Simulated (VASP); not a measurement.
# TaRu (P4/mmm) in VASP: single point with LDA

Aim: the single point of TaRu with LDA.

Everything below comes from runs of VASP 6.6.1. Logs are shortened: lines on timing, memory, paths and dates and some standing lists are left out, and cuts for length are marked.

### 1 The cell of the first run

Symmetry: P4/mmm, No. 123, tetragonal system. Conventional cell: a = 3.053 Å, b = 3.053 Å, c = 3.389 Å, α = 90.00°, β = 90.00°, γ = 90.00°. Within 3.6 Å of Ta (site symmetry 4/mmm) lie 8 Ru at 2.74 Å and 6 Ta at 3.05 to 3.39 Å. Within 3.6 Å of Ru (site symmetry 4/mmm) lie 8 Ta at 2.74 Å and 6 Ru at 3.05 to 3.39 Å.

### 2 Single point, LDA

The input, INCAR:

```
SYSTEM = TaRu
PREC = Accurate
ENCUT = 500
EDIFF = 1E-6
ISMEAR = 0
SIGMA = 0.15
LREAL = .FALSE.
LASPH = .TRUE.
NELM = 120
ALGO = Normal
ISIF = 2
LWAVE = .FALSE.
LCHARG = .FALSE.
GGA = CA
NBANDS = 20
GGA_COMPAT = .FALSE.
```

The input, KPOINTS:

```
regular mesh
0
G
  16 16 14
  0 0 0
```

The input, POSCAR:

```
TaRu
1.0
    3.0530000000      0.0000000000      0.0000000000
    0.0000000000      3.0530000000      0.0000000000
    0.0000000000      0.0000000000      3.3890000000
Ta Ru
1 1
Direct
    0.5000000000      0.5000000000      0.5000000000
    0.0000000000      0.0000000000      0.0000000000
```

Potentials or basis: VASP PAW LDA potentials, release 64 (Ta_pv, Ru_pv).

The run is started by

```console
> cat potpaw_LDA.64/Ta_pv/POTCAR potpaw_LDA.64/Ru_pv/POTCAR > POTCAR
> mpirun -np 1 vasp_std > vasp.out
```

OUTCAR:

```text
SYSTEM = TaRu
   PREC = Accurate
   ENCUT = 500
   EDIFF = 1E-6
   ISMEAR = 0
   LREAL = .FALSE.
   LASPH = .TRUE.
   NELM = 120
   ISIF = 2
   GGA = CA

 ion  position               nearest neighbor table
   1  0.500  0.500  0.500-   2 2.74   2 2.74   2 2.74   2 2.74   2 2.74   2 2.74   2 2.74   2 2.74

   2  0.000  0.000  0.000-   1 2.74   1 2.74   1 2.74   1 2.74   1 2.74   1 2.74   1 2.74   1 2.74

  LATTYP: Found a simple tetragonal cell.
 ALAT       =     3.0530000000
 C/A-ratio  =     1.1100556829

  Lattice vectors:

 A1 = (   3.0530000000,   0.0000000000,   0.0000000000)
 A2 = (   0.0000000000,   3.0530000000,   0.0000000000)
 A3 = (   0.0000000000,   0.0000000000,   3.3890000000)

Analysis of symmetry for initial positions (statically):
=====================================================================
 Subroutine PRICEL returns:
 Original cell was already a primitive cell.

 Routine SETGRP: Setting up the symmetry group for a
 simple tetragonal supercell.

 Subroutine GETGRP returns: Found 16 space group operations
 (whereof 16 operations were pure point group operations)
 out of a pool of 16 trial point group operations.

The static configuration has the point symmetry D_4h.

Analysis of symmetry for dynamics (positions and initial velocities):
=====================================================================
 Subroutine PRICEL returns:
 Original cell was already a primitive cell.

 Routine SETGRP: Setting up the symmetry group for a
 simple tetragonal supercell.

 Subroutine GETGRP returns: Found 16 space group operations
 (whereof 16 operations were pure point group operations)
 out of a pool of 16 trial point group operations.

The dynamic configuration has the point symmetry D_4h.

 Subroutine INISYM returns: Found 16 space group operations
 (whereof 16 operations are pure point group operations),
 and found     1 'primitive' translations

----------------------------------------------------------------------------------------

                                     Primitive cell

  volume of cell :      31.5882

  direct lattice vectors                    reciprocal lattice vectors
     3.053000000  0.000000000  0.000000000     0.327546675  0.000000000  0.000000000
     0.000000000  3.053000000  0.000000000     0.000000000  0.327546675  0.000000000
     0.000000000  0.000000000  3.389000000     0.000000000  0.000000000  0.295072293

  length of vectors
     3.053000000  3.053000000  3.389000000     0.327546675  0.327546675  0.295072293

  position of ions in fractional coordinates (direct lattice)
     0.500000000  0.500000000  0.500000000
     0.000000000  0.000000000  0.000000000

  ion indices of the primitive-cell ions
   primitive index   ion index
                 1           1
                 2           2

----------------------------------------------------------------------------------------

 KPOINTS: regular mesh

Automatic generation of k-mesh.
 Grid dimensions read from file:
 generate k-points for:   16   16   14

 Generating k-lattice:

  Cartesian coordinates                     Fractional coordinates (reciprocal lattice)
     0.020471667  0.000000000  0.000000000     0.062500000  0.000000000  0.000000000
     0.000000000  0.020471667  0.000000000     0.000000000  0.062500000  0.000000000
     0.000000000  0.000000000  0.021076592     0.000000000  0.000000000  0.071428571

  Length of vectors
     0.020471667  0.020471667  0.021076592

  Shift w.r.t. Gamma in fractional coordinates (k-lattice)
     0.000000000  0.000000000  0.000000000

 Subroutine IBZKPT returns following result:
 ===========================================

 Found    360 irreducible k-points:

 Following reciprocal coordinates:
            Coordinates               Weight
  0.000000  0.000000  0.000000      1.000000
  0.062500  0.000000  0.000000      4.000000
  0.125000  0.000000  0.000000      4.000000
  0.187500  0.000000  0.000000      4.000000
  0.250000  0.000000  0.000000      4.000000
  0.312500  0.000000  0.000000      4.000000
[... 16 lines left out ...]
  0.437500  0.125000  0.000000      8.000000
  0.500000  0.125000  0.000000      4.000000
 [... further k-points ...]
   k-points           NKPTS =    360   k-points in BZ     NKDIM =    360   number of bands    NBANDS=     20
   number of dos      NEDOS =    301   number of ions     NIONS =      2
   total plane-waves  NPLWV =  16128
   dimension x,y,z NGX =    24 NGY =   24 NGZ =   28
   dimension x,y,z NGXF=    48 NGYF=   48 NGZF=   56
   ions per type =               1   1
   NGX,Y,Z   is equivalent  to a cutoff of  13.07, 13.07, 13.74 a.u.
   NGXF,Y,Z  is equivalent  to a cutoff of  26.14, 26.14, 27.47 a.u.
 SYSTEM =  TaRu
   PREC   = accura    normal or accurate (medium, high low for compatibility)
   ISTART =      0    job   : 0-new  1-cont  2-samecut
   ICHARG =      2    charge: 1-file 2-atom 10-const
   ISPIN  =      1    spin polarized calculation?
   LNONCOLLINEAR =      F non collinear calculations
   LSORBIT =      F    spin-orbit coupling
   LASPH  =      T    aspherical Exc in radial PAW
   ENCUT  =  500.0 eV  36.75 Ry    6.06 a.u.   5.57  5.57  6.18*2*pi/ulx,y,z
   NELM   =    120;   NELMIN=  2; NELMDL= -5     # of ELM steps
   EDIFF  = 0.1E-05   stopping-criterion for ELM
   LREAL  =      F    real-space projection
   EDIFFG = 0.1E-04   stopping-criterion for IOM
   NSW    =      0    number of steps for IOM
   IBRION =     -1    ionic relax: 0-MD 1-quasi-New 2-CG
   NFREE  =      0    steps in history (QN), initial steepest desc. (CG)
   ISIF   =      2    stress and relaxation
   ISYM   =      2    0-nonsym 1-usesym 2-fastsym
   POTIM  = 0.5000    time-step for ionic-motion
   TEBEG  =    0.0;   TEEND  =   0.0 temperature during run
   PSTRESS=    0.0 pullay stress
   NELECT =      25.0000    total number of electrons
   NUPDOWN=      -1.0000    fix difference up-down
   EMIN   =  10.00;   EMAX   =-10.00  energy-range for DOS
   EFERMI =   0.00;   METHOD = LEGACY
   ISMEAR =     0;   SIGMA  =   0.15  broadening in eV -4-tet -1-fermi 0-gaus
   EFERMI_NEDOS =   21; number of points for ismear=-14 and -15
   IALGO  =     38    algorithm
   IMIX   =      4    mixing-type and parameters
     AMIX     =   0.40;   BMIX     =  1.00
     AMIX_MAG =   1.60;   BMIX_MAG =  1.00
  volume/ion in A,a.u.               =      15.79       106.58
  Fermi-wavevector in a.u.,A,eV,Ry     =   1.514304  2.861620 31.199751  2.293117
  Thomas-Fermi vector in A             =   2.623980
   LORBIT       =      0    0 simple, 1 ext, 2 COOP (PROOUT), +10 PAW based schemes
   GGA     = CA    functional components
   LHFCALC =     F    Hartree Fock is set to
   AEXX    =    0.0000 exact exchange contribution
   IVDW    =     0    specifies the selected vdW correction
   LEPSILON=     F    determine dielectric tensor
   LRPA    =     F    only Hartree local field effects (RPA)
 non-spin polarized calculation
 Gauss-broadening in eV      SIGMA  =   0.15
  energy-cutoff  :      500.00
  volume of cell :       31.59
 maximum number of plane-waves:       821
 NGX is ok and might be reduce to    24

 number of electron      25.0000007 magnetization

 Free energy of the ion-electron system (eV)
  ---------------------------------------------------
  ext. energy  EPLUGINS =         0.00000000
  ---------------------------------------------------
  free energy    TOTEN  =       -24.04441015 eV

  energy without entropy =      -24.02229324  energy(sigma->0) =      -24.03335170

 E-fermi :   9.2350     XC(G=0): -13.4864

 val. band max:        9.2338326295   @ k =   0.1875   0.0625   0.3571
 cond. band min:       9.2416869022   @ k =   0.3750   0.0000   0.3571
 fundamental gap:      0.0078542727
 Fermi energy:         9.2350231927

 k-point     1 :       0.0000    0.0000    0.0000
  band No.  band energies     occupation
      1     -33.5298      2.00000
      2     -33.4827      2.00000
      3     -33.4827      2.00000
      4     -25.4448      2.00000
      5     -25.3080      2.00000
      6     -25.3080      2.00000
[... 12 lines left out ...]
     19      18.6242      0.00000
     20      18.6242      0.00000

 k-point     2 :       0.0625    0.0000    0.0000
  band No.  band energies     occupation
      1     -33.5286      2.00000
      2     -33.4886      2.00000
      3     -33.4818      2.00000
      4     -25.4447      2.00000
      5     -25.3270      2.00000
      6     -25.3074      2.00000
[... 12 lines left out ...]
     19      18.2861      0.00000
     20      18.9925      0.00000

 k-point     3 :       0.1250    0.0000    0.0000
  band No.  band energies     occupation
      1     -33.5253      2.00000
      2     -33.5054      2.00000
      3     -33.4794      2.00000
      4     -25.4444      2.00000
      5     -25.3805      2.00000
      6     -25.3055      2.00000
[... 12 lines left out ...]
     19      17.6646      0.00000
     20      19.4172      0.00000

 k-point     4 :       0.1875    0.0000    0.0000
  band No.  band energies     occupation
      1     -33.5305      2.00000
      2     -33.5204      2.00000
      3     -33.4758      2.00000
      4     -25.4599      2.00000
      5     -25.4439      2.00000
      6     -25.3026      2.00000
[... 12 lines left out ...]
     19      19.0506      0.00000
     20      19.4167      0.00000

 k-point     5 :       0.2500    0.0000    0.0000
  band No.  band energies     occupation
      1     -33.5599      2.00000
      2     -33.5145      2.00000
      3     -33.4715      2.00000
      4     -25.5522      2.00000
      5     -25.4434      2.00000
      6     -25.2993      2.00000
[... 12 lines left out ...]
     19      19.4167      0.00000
     20      20.5051      0.00000
[... 353 lines left out ...]
      6     -25.3589      2.00000
[... 12 lines left out ...]
     19      19.4165      0.00000
     20      21.4433      0.00000

 k-point    22 :       0.3750    0.1250    0.0000
  band No.  band energies     occupation
      1     -33.6139      2.00000
      2     -33.5008      2.00000
      3     -33.4895      2.00000
      4     -25.7062      2.00000
      5     -25.4361      2.00000
      6     -25.3544      2.00000
[... 12 lines left out ...]
     19      19.4164      0.00000
     20      21.4463      0.00000

 k-point    23 :       0.4375    0.1250    0.0000
  band No.  band energies     occupation
      1     -33.6307      2.00000
      2     -33.4977      2.00000
      3     -33.4876      2.00000
      4     -25.7550      2.00000
      5     -25.4350      2.00000
      6     -25.3513      2.00000
[... 12 lines left out ...]
     19      19.4164      0.00000
     20      21.4465      0.00000

 k-point    24 :       0.5000    0.1250    0.0000
  band No.  band energies     occupation
      1     -33.6366      2.00000
      2     -33.4966      2.00000
      3     -33.4869      2.00000
      4     -25.7721      2.00000
      5     -25.4347      2.00000
      6     -25.3503      2.00000
[... 12 lines left out ...]
     19      19.4164      0.00000
     20      21.4465      0.00000

 [... further k-points ...]

------------------------ aborting loop because EDIFF is reached ----------------------------------------

  FORCE on cell =-STRESS in cart. coord.  units (eV):
  Direction    XX          YY          ZZ          XY          YZ          ZX
  --------------------------------------------------------------------------------------
  -------------------------------------------------------------------------------------
  Total       -2.0184963     -2.0184963     -1.6922120      0.0000000      0.0000000      0.0000000
  in kB     -102.3795822   -102.3795822    -85.8302080      0.0000000      0.0000000      0.0000000
  external PRESSURE =     -96.8631241 kB  Pullay stress =       0.0000000 kB

 VOLUME and BASIS-vectors are now :
 -----------------------------------------------------------------------------
  energy-cutoff  :      500.00
  volume of cell :       31.59
      direct lattice vectors                 reciprocal lattice vectors
     3.053000000  0.000000000  0.000000000     0.327546675  0.000000000  0.000000000
     0.000000000  3.053000000  0.000000000     0.000000000  0.327546675  0.000000000
     0.000000000  0.000000000  3.389000000     0.000000000  0.000000000  0.295072293

 POSITION                                       TOTAL-FORCE (eV/Angst)
 -----------------------------------------------------------------------------------
      1.52650      1.52650      1.69450         0.000000      0.000000      0.000000
      0.00000      0.00000      0.00000         0.000000      0.000000      0.000000
 -----------------------------------------------------------------------------------
    total drift:                                0.000000      0.000000     -0.000000

  FREE ENERGIE OF THE ION-ELECTRON SYSTEM (eV)
  ---------------------------------------------------
  free  energy   TOTEN  =       -24.0444101508 eV

  energy  without entropy=      -24.0222932403  energy(sigma->0) =      -24.03335170
```

Run time: 1.9 min. Hardware: 1 thread of Intel Xeon 8481C, shared host; peak memory 0.31 GiB.

What came out:

```yaml
Free_energy: -24.0444 eV
Pressure: -9.7 GPa
Band_gap_on_the_k_mesh: zero (an odd number of electrons rules out a gap without spin polarisation)
```

Levels at points of the mesh, in eV from the Fermi level:
```csv
k point,band 10,band 11,band 12,band 13,band 14,band 15
"(0.00, 0.00, 0.00)",-2.37,-2.37,-1.51,0.41,1.76,4.28
"(0.50, 0.00, 0.00)",-2.57,-2.08,-1.98,-1.20,-0.70,0.43
"(0.50, 0.50, 0.00)",-4.55,0.24,1.11,1.44,1.44,2.93
"(0.00, 0.00, 0.50)",-2.54,-1.80,-1.80,-0.82,0.05,0.77
"(0.50, 0.00, 0.50)",-3.45,-0.85,0.53,0.63,0.73,1.05
"(0.50, 0.50, 0.50)",-3.21,-2.56,-2.56,-0.36,0.28,3.68
```

Caveat: the cell stands under tension; spin-orbit coupling is left out, which moves the levels of the heavy elements.
